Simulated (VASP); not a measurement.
MgSe:

```xyz
2
Lattice="0.0000 2.9735 3.0033 2.9735 0.0000 3.0033 2.9735 2.9735 0.0000" Properties=species:S:1:pos:R:3 pbc="T T T"
Mg    0.0000    0.0000    0.0000
Se    1.4868    1.4868    1.5016
```

This cell differs from its parent crystal: uniaxial z strain +1.0%.

Base run:

| Quantity | Value |
| --- | --- |
| Program | VASP 6.6.1 |
| Functional | r2SCAN |
| Potentials or basis | VASP PAW PBE potentials, release 64 (Mg, Se) |
| Cutoff | 660 eV |
| k mesh | 8 × 8 × 8 |
| Occupations | gaussian, width 0.01 eV |
| Spin | no spin polarisation |

Its results: band gap on the k mesh 3.26 eV; pressure -0.7 GPa.

Task: The run is repeated on the same cell with these changes: functional from r2SCAN to PBE; cutoff from 660 eV to 600 eV; occupations from gaussian, width 0.01 eV to fermi-dirac, width 0.02 eV. What comes out?

Result: Band gap on the k mesh 2.59 eV; pressure 0.6 GPa.

Caveats: the PAW data sets were made with another functional, which shifts forces and pressure a little (at least some runs).

Wall time of the runs with 2 atoms in the input: PBE single point, 19 s; r2SCAN single point, 87 s. They ran on one MPI rank of Intel Xeon 6975P-C (Granite Rapids). Launch command: `mpirun -np 1 vasp_std > vasp.out`. This isn't a like-for-like benchmark. The hosts were shared, so the times are rough.
